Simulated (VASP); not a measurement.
Set up this calculation in VASP 6.6.1, as the native input.

* Task: relaxation of cell and atoms
* Functional: PBEsol
* Potentials or basis: VASP PAW PBE potentials, release 64 (Cr_pv)
* Cutoff: 500 eV
* k mesh: 9 × 9 × 9
* Occupations: fermi-dirac, width 0.05 eV
* Spin: collinear spin, antiferromagnetic start
* Starting moments: [1.5, -1.5] μB
* Dipole correction: no
* Further INCAR settings: ALGO = Normal; EDIFF = 1e-07; IBRION = 2; EDIFFG = -0.01; NSW = 100; ISIF = 3

The structure of Cr lies in POSCAR:

```
Cr
1.0
    2.8300000000      0.0000000000      0.0000000000
    0.0000000000      2.8300000000      0.0000000000
    0.0000000000      0.0000000000      2.8300000000
Cr
2
Direct
    0.0000000000      0.0000000000      0.0000000000
    0.5000000000      0.5000000000      0.5000000000
```

These files were run (other wordings do the same):

INCAR

```
ALGO = Normal ; EDIFF = 1E-7
EDIFFG = -0.01 ; ENCUT = 500
GGA = PS ; GGA_COMPAT = F
IBRION = 2 ; ISIF = 3
ISMEAR = -1 ; ISPIN = 2
LASPH = T ; LCHARG = F
LMAXMIX = 4 ; LORBIT = 11
LREAL = F ; LWAVE = F
MAGMOM = 1.5 -1.5 ; NELM = 200
NELMIN = 4 ; NSW = 100
PREC = Accurate ; SIGMA = 0.05
```

KPOINTS

```
k-points
0
Gamma
  9 9 9
```

Potentials or basis: VASP PAW PBE potentials, release 64 (Cr_pv).

The run is started by

```console
$ cat potpaw_PBE.64/Cr_pv/POTCAR > POTCAR
$ mpirun -np 1 vasp_std > vasp.out
```

It gave:

```
Relaxed volume                                        : 11.18 Å³/atom
Relaxed cell                                          : a = 2.817 Å, b = 2.817 Å, c = 2.817 Å, α = 90.00°, β = 90.00°, γ = 90.00°
Space group after relaxing (to 0.1 Å)                 : Im-3m (No. 229)
Energy gained by relaxing                             : 1.5 meV/atom
Ionic steps                                           : 3
Pressure after relaxing                               : 0.0 GPa
Band gap on the k mesh                                : zero (filled and empty bands overlap)
Net moment                                            : 0.00 μB per cell
Site moments                                          : Cr +0.60, -0.60 μB
Valence electrons inside the program's atomic spheres : Cr 11.13
```

Caveat: the antiferromagnetic order is the one typed at the start, and another may lie lower; the PAW data sets were made with another functional, which shifts forces and pressure a little.

Wall time 98 s on 1 thread of AMD EPYC (Zen 3) (shared host), peak memory 0.13 GiB.
